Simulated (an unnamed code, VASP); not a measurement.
## Rb in VASP and in the unnamed code

```
Rb
1.0
     5.06647    0.00000    0.00000
    -2.53324    4.38769    0.00000
     0.00000    0.00000    8.20769
Rb
2
Direct
  0.33333 0.66667 0.25000
  0.66667 0.33333 0.75000
```

Alike in both runs: functional PBE; k mesh 10 × 10 × 5; occupations fermi-dirac, width 0.05 eV; non-collinear spin, spin-orbit coupling.

The unnamed code relaxed the structure, and its values are those at the end. VASP's run is a single point on that final structure, the one shown.

```csv
,VASP,unnamed code
version,VASP 6.6.1,unnamed code
potentials or method,"VASP PAW PBE potentials, release 64 (Rb_sv)","PAW with the unnamed code's default frozen-core files, fully relativistic files with spin-orbit coupling"
plane-wave cutoff (eV),520,420
valence electrons in the cell,18,18
```

|  | VASP | unnamed code | unnamed code less VASP |
| --- | --- | --- | --- |
| pressure (GPa) | 0.0 | 0.0 | +0.01 |

How long it took:

|  | VASP | unnamed code |
| --- | --- | --- |
| wall time | not given | 22 s |
| run on | 1 core | 2 threads |
| processor | AMD EPYC 7R13 | Arm Neoverse V1 |
| launch command | `mpirun -np 1 vasp_ncl > vasp.out` | `dft run input.yaml --threads 2 --pin off --max-ram 5120MiB --backend cpu --events-out ev --progress --plain --runs-dir out` |

Each time is that of a single run on a host shared with other jobs, which can slow it. The unnamed code's time covers its whole relaxation, of 2 steps. The unnamed code was a development build.
